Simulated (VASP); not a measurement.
Crystal: Zr2BeS4.

```
Zr Be S
1.0
     0.00000    4.31384    4.31384
     4.31384    0.00000    4.31384
     4.31384    4.31384    0.00000
Zr Be S
2 1 4
Cartesian
  6.4708 6.4708 6.4708
  4.3138 4.3138 4.3138
  0.0000 0.0000 0.0000
  3.1000 3.1000 3.1000
  5.5277 5.5277 3.1000
  5.5277 3.1000 5.5277
  3.1000 5.5277 5.5277
```

The cell was generated, and may not be a known phase.

```yaml
Program: VASP 6.6.1
Task: relaxation of cell and atoms
Functional: PBE
Potentials_or_basis: VASP PAW PBE potentials, release 64 (Zr_sv, Be, S)
Cutoff: 600 eV
k_mesh: 3 × 3 × 3
Occupations: gaussian, width 0.15 eV
Spin: no spin polarisation
```

At the start: pressure 16.0 GPa; volume 22.94 Å³/atom.

Q: Where does the relaxation end?

A: Over 8 steps the energy falls by 305.6 meV/atom and the volume is 27.47 Å³/atom (+19.8 %); space group F-43m (No. 216, to 0.1 Å) before and after.

The path:
```csv
step,energy change (eV),largest force (eV/Å),pressure (GPa),volume (Å³)
1,0.0000,5.4012,16.04,160.55
2,0.3765,3.8341,-6.32,220.05
3,-2.0456,0.8123,0.65,183.84
4,-2.0545,0.6104,1.15,182.58
5,-2.0558,0.5068,1.40,181.96
6,-2.1204,0.2801,0.51,187.77
7,-2.1388,0.1011,-0.20,193.21
8,-2.1392,0.0769,0.18,192.31
```

Final structure:
```cif
data_structure
_symmetry_space_group_name_H-M 'P 1'
_symmetry_Int_Tables_number 1
_cell_length_a 6.4789
_cell_length_b 6.4789
_cell_length_c 6.4789
_cell_angle_alpha 60.000
_cell_angle_beta 60.000
_cell_angle_gamma 60.000
_cell_volume 192.31
loop_
_atom_site_label
_atom_site_type_symbol
_atom_site_fract_x
_atom_site_fract_y
_atom_site_fract_z
_atom_site_occupancy
Zr1 Zr 0.75000 0.75000 0.75000 1
Zr2 Zr 0.50000 0.50000 0.50000 1
Be1 Be 0.00000 0.00000 0.00000 1
S1 S 0.35427 0.35427 0.35427 1
S2 S 0.35427 0.35427 0.93718 1
S3 S 0.35427 0.93718 0.35427 1
S4 S 0.93718 0.35427 0.35427 1
```

Caveat: the k points lie up to 0.40 Å⁻¹ apart in the final cell; the volume moved by over 15 % at a fixed basis, so the end points are rough; the relaxation stopped at a loose force limit of 0.08 eV/Å, so its end isn't a converged minimum.

The PBE cell relaxation behind this (7 atoms in its input) needed 7.6 min (wall time) on one MPI rank of Intel Xeon 8481C. Launch command: `mpirun -np 1 vasp_std > vasp.out`. The host was shared with other jobs, which can slow a run.
